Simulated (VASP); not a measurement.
# CoSn (P6/mmm) in VASP: a series of runs, part 2 of 2

VASP 6.6.1. The steps go on from the part before.

### Step 4. Single point, PBE (17.64 Å³/atom)

This run uses another cell than the first one, of 17.64 Å³/atom.

File INCAR:

```
PREC = Accurate
ENCUT = 520
EDIFF = 1E-6
ISMEAR = 0
SIGMA = 0.1
LREAL = F
LASPH = T
NELM = 80
ALGO = Fast
ISIF = 2
LWAVE = F
LCHARG = F
GGA = PE
NBANDS = 44
```

File KPOINTS:

```
regular mesh
0
Gamma
  9 9 8
```

File POSCAR:

```
CoSn
1.0
    5.3490557641      0.0000000000      0.0000000000
   -2.6745278820      4.6324181779      0.0000000000
    0.0000000000      0.0000000000      4.2721302319
Co Sn
3 3
Direct
    0.0000000000      0.5000000000      0.0000000000
    0.5000000000      0.5000000000      0.0000000000
    0.5000000000      0.0000000000      0.0000000000
    0.6666666667      0.3333333333      0.5000000000
    0.3333333333      0.6666666667      0.5000000000
    0.0000000000      0.0000000000      0.0000000000
```

Potentials or basis: VASP PAW PBE potentials, release 64 (Co, Sn_d).

Started as:

```console
$ cat potpaw_PBE.64/Co/POTCAR potpaw_PBE.64/Sn_d/POTCAR > POTCAR
$ mpirun -np 1 vasp_std > vasp.out
```

OUTCAR:

```text
PREC = Accurate
   ENCUT = 520
   EDIFF = 1E-6
   ISMEAR = 0
   LREAL = F
   LASPH = T
   NELM = 80
   ISIF = 2
   GGA = PE

 ion  position               nearest neighbor table
   1  0.000  0.500  0.000-   4 2.64   5 2.64   4 2.64   5 2.64   6 2.67   6 2.67   3 2.67   3 2.67
                             2 2.67   2 2.67
   2  0.500  0.500  0.000-   4 2.64   5 2.64   4 2.64   5 2.64   3 2.67   3 2.67   6 2.67   6 2.67
                             1 2.67   1 2.67
   3  0.500  0.000  0.000-   4 2.64   5 2.64   4 2.64   5 2.64   2 2.67   2 2.67   1 2.67   1 2.67
                             6 2.67   6 2.67
   4  0.667  0.333  0.500-   3 2.64   3 2.64   1 2.64   1 2.64   2 2.64   2 2.64   5 3.09   5 3.09
                             5 3.09   6 3.76   6 3.76   6 3.76   6 3.76   6 3.76   6 3.76
   5  0.333  0.667  0.500-   3 2.64   3 2.64   1 2.64   1 2.64   2 2.64   2 2.64   4 3.09   4 3.09
                             4 3.09   6 3.76   6 3.76   6 3.76   6 3.76   6 3.76   6 3.76
   6  0.000  0.000  0.000-   1 2.67   1 2.67   2 2.67   2 2.67   3 2.67   3 2.67   5 3.76   4 3.76
                             5 3.76   4 3.76   4 3.76   4 3.76   5 3.76   5 3.76   4 3.76   5 3.76

  LATTYP: Found a hexagonal cell.
 ALAT       =     5.3490557641
 C/A-ratio  =     0.7986699747

  Lattice vectors:

 A1 = (   5.3490557641,   0.0000000000,   0.0000000000)
 A2 = (  -2.6745278820,   4.6324181779,   0.0000000000)
 A3 = (   0.0000000000,   0.0000000000,   4.2721302319)

Analysis of symmetry for initial positions (statically):
=====================================================================
 Subroutine PRICEL returns:
 Original cell was already a primitive cell.

 Routine SETGRP: Setting up the symmetry group for a
 hexagonal supercell.

 Subroutine GETGRP returns: Found 24 space group operations
 (whereof 24 operations were pure point group operations)
 out of a pool of 24 trial point group operations.

The static configuration has the point symmetry D_6h.

Analysis of symmetry for dynamics (positions and initial velocities):
=====================================================================
 Subroutine PRICEL returns:
 Original cell was already a primitive cell.

 Routine SETGRP: Setting up the symmetry group for a
 hexagonal supercell.

 Subroutine GETGRP returns: Found 24 space group operations
 (whereof 24 operations were pure point group operations)
 out of a pool of 24 trial point group operations.

The dynamic configuration has the point symmetry D_6h.

 Subroutine INISYM returns: Found 24 space group operations
 (whereof 24 operations are pure point group operations),
 and found     1 'primitive' translations

----------------------------------------------------------------------------------------

                                     Primitive cell

  volume of cell :     105.8594

  direct lattice vectors                    reciprocal lattice vectors
     5.349055764  0.000000000  0.000000000     0.186948883  0.107934988  0.000000000
    -2.674527882  4.632418178  0.000000000     0.000000000  0.215869976  0.000000000
     0.000000000  0.000000000  4.272130232     0.000000000  0.000000000  0.234075261

  length of vectors
     5.349055764  5.349055764  4.272130232     0.215869976  0.215869976  0.234075261

  position of ions in fractional coordinates (direct lattice)
     0.000000000  0.500000000  0.000000000
     0.500000000  0.500000000  0.000000000
[... 42 lines left out ...]
  0.000000  0.000000  0.000000      1.000000
  0.111111  0.000000  0.000000      6.000000
  0.222222  0.000000  0.000000      6.000000
  0.333333  0.000000  0.000000      6.000000
  0.444444  0.000000  0.000000      6.000000
  0.111111  0.111111  0.000000      6.000000
[... 16 lines left out ...]
  0.333333  0.222222  0.125000     24.000000
  0.333333  0.333333  0.125000      4.000000
 [... further k-points ...]
   k-points           NKPTS =     60   k-points in BZ     NKDIM =     60   number of bands    NBANDS=     44
   number of dos      NEDOS =    301   number of ions     NIONS =      6
   total plane-waves  NPLWV =  51200
   dimension x,y,z NGX =    40 NGY =   40 NGZ =   32
   dimension x,y,z NGXF=    80 NGYF=   80 NGZF=   64
   ions per type =               3   3
   NGX,Y,Z   is equivalent  to a cutoff of  12.43, 12.43, 12.45 a.u.
   NGXF,Y,Z  is equivalent  to a cutoff of  24.86, 24.86, 24.90 a.u.
 SYSTEM =  unknown system
   PREC   = accura    normal or accurate (medium, high low for compatibility)
   ISTART =      0    job   : 0-new  1-cont  2-samecut
   ICHARG =      2    charge: 1-file 2-atom 10-const
   ISPIN  =      1    spin polarized calculation?
   LNONCOLLINEAR =      F non collinear calculations
   LSORBIT =      F    spin-orbit coupling
   LASPH  =      T    aspherical Exc in radial PAW
   ENCUT  =  520.0 eV  38.22 Ry    6.18 a.u.   9.95  9.95  7.94*2*pi/ulx,y,z
   NELM   =     80;   NELMIN=  2; NELMDL= -5     # of ELM steps
   EDIFF  = 0.1E-05   stopping-criterion for ELM
   LREAL  =      F    real-space projection
   EDIFFG = 0.1E-04   stopping-criterion for IOM
   NSW    =      0    number of steps for IOM
   IBRION =     -1    ionic relax: 0-MD 1-quasi-New 2-CG
   NFREE  =      0    steps in history (QN), initial steepest desc. (CG)
   ISIF   =      2    stress and relaxation
   ISYM   =      2    0-nonsym 1-usesym 2-fastsym
   POTIM  = 0.5000    time-step for ionic-motion
   TEBEG  =    0.0;   TEEND  =   0.0 temperature during run
   PSTRESS=    0.0 pullay stress
   NELECT =      69.0000    total number of electrons
   NUPDOWN=      -1.0000    fix difference up-down
   EMIN   =  10.00;   EMAX   =-10.00  energy-range for DOS
   EFERMI =   0.00;   METHOD = LEGACY
   ISMEAR =     0;   SIGMA  =   0.10  broadening in eV -4-tet -1-fermi 0-gaus
   EFERMI_NEDOS =   21; number of points for ismear=-14 and -15
   IALGO  =     68    algorithm
   IMIX   =      4    mixing-type and parameters
     AMIX     =   0.40;   BMIX     =  1.00
     AMIX_MAG =   1.60;   BMIX_MAG =  1.00
  volume/ion in A,a.u.               =      17.64       119.06
  Fermi-wavevector in a.u.,A,eV,Ry     =   1.419432  2.682338 27.412863  2.014789
  Thomas-Fermi vector in A             =   2.540454
   LORBIT       =      0    0 simple, 1 ext, 2 COOP (PROOUT), +10 PAW based schemes
   GGA     = PE    functional components
   LHFCALC =     F    Hartree Fock is set to
   AEXX    =    0.0000 exact exchange contribution
   IVDW    =     0    specifies the selected vdW correction
   LEPSILON=     F    determine dielectric tensor
   LRPA    =     F    only Hartree local field effects (RPA)
 non-spin polarized calculation
 RMM-DIIS sequential band-by-band and
 Gauss-broadening in eV      SIGMA  =   0.10
  energy-cutoff  :      520.00
  volume of cell :      105.86
 maximum number of plane-waves:      2874
 NGX is ok and might be reduce to    40
   NGX = 19   NGY = 19   NGZ = 15

 number of electron      69.0000010 magnetization

 Free energy of the ion-electron system (eV)
  ---------------------------------------------------
  ext. energy  EPLUGINS =         0.00000000
  ---------------------------------------------------
  free energy    TOTEN  =       -33.22442501 eV

  energy without entropy =      -33.21145633  energy(sigma->0) =      -33.21794067

 E-fermi :   9.3464     XC(G=0): -11.5500

 val. band max:        9.3293312002   @ k =   0.3333   0.0000   0.1250
 cond. band min:       9.3626847690   @ k =   0.1111   0.0000   0.5000
 fundamental gap:      0.0333535688
 Fermi energy:         9.3463702218

 k-point     1 :       0.0000    0.0000    0.0000
  band No.  band energies     occupation
      1     -12.1540      2.00000
      2     -12.0444      2.00000
      3     -12.0444      2.00000
      4     -11.9963      2.00000
      5     -11.9963      2.00000
      6     -11.8938      2.00000
[... 1117 lines left out ...]
     43      15.6296      0.00000
     44      15.7202      0.00000

 [... further k-points ...]
[... 5 lines left out ...]
  --------------------------------------------------------------------------------------
  -------------------------------------------------------------------------------------
  Total       -2.3656121     -2.3656121     -2.4138771     -0.0000000      0.0000000     -0.0000000
  in kB      -35.8034389    -35.8034389    -36.5339275     -0.0000000      0.0000000     -0.0000000
  external PRESSURE =     -36.0469351 kB  Pullay stress =       0.0000000 kB

 VOLUME and BASIS-vectors are now :
 -----------------------------------------------------------------------------
  energy-cutoff  :      520.00
  volume of cell :      105.86
      direct lattice vectors                 reciprocal lattice vectors
     5.349055764  0.000000000  0.000000000     0.186948883  0.107934988  0.000000000
    -2.674527882  4.632418178  0.000000000     0.000000000  0.215869976  0.000000000
     0.000000000  0.000000000  4.272130232     0.000000000  0.000000000  0.234075261

 POSITION                                       TOTAL-FORCE (eV/Angst)
 -----------------------------------------------------------------------------------
     -1.33726      2.31621      0.00000        -0.000000      0.000000      0.000000
      1.33726      2.31621      0.00000        -0.000000      0.000000      0.000000
      2.67453      0.00000      0.00000        -0.000000      0.000000      0.000000
      2.67453      1.54414      2.13607         0.000000      0.000000     -0.000000
     -0.00000      3.08828      2.13607        -0.000000      0.000000      0.000000
      0.00000      0.00000      0.00000        -0.000000      0.000000      0.000000
 -----------------------------------------------------------------------------------
    total drift:                               -0.000000      0.000000     -0.000000

  FREE ENERGIE OF THE ION-ELECTRON SYSTEM (eV)
  ---------------------------------------------------
  free  energy   TOTEN  =       -33.2244250051 eV

  energy  without entropy=      -33.2114563256  energy(sigma->0) =      -33.21794067
```

Wall time 2.7 min (1 thread of Intel Xeon 6975P-C (Granite Rapids), shared host); peak memory 0.37 GiB.

What came out:

- Free energy: -33.2244 eV
- Pressure: -3.6 GPa
- Band gap on the k mesh: zero (an odd number of electrons rules out a gap without spin polarisation)

Caveat: the cell stands under tension; spin-orbit coupling is left out, which moves the levels of the heavy elements; the run has no spin polarisation. Spin polarisation is off, so any magnetic state and its effect on volume and gap are missing.

### Step 5. The runs side by side

```csv
cell,gap on the mesh (eV),pressure (GPa)
"a = 5.188, b = 5.188, c = 4.144 Å, angles 90.0, 90.0, 120.0°, 6 atoms",none,9.0
"a = 5.243, b = 5.243, c = 4.188 Å, angles 90.0, 90.0, 120.0°, 6 atoms",none,4.0
"a = 5.349, b = 5.349, c = 4.272 Å, angles 90.0, 90.0, 120.0°, 6 atoms",none,-3.6
```

Alike in all rows: task single point; level PBE; potentials or basis VASP PAW PBE potentials, release 64 (Co, Sn_d); no spin polarisation; k mesh 9 × 9 × 8; cutoff (eV) 520; smearing gaussian 0.1 eV.

Caveats: spin-orbit coupling is left out, which moves the levels of the heavy elements; the run has no spin polarisation; the cell stands under pressure (at least some runs); the cell stands under tension (at least some runs).

Absolute energies hang on the potentials; compare differences alone.
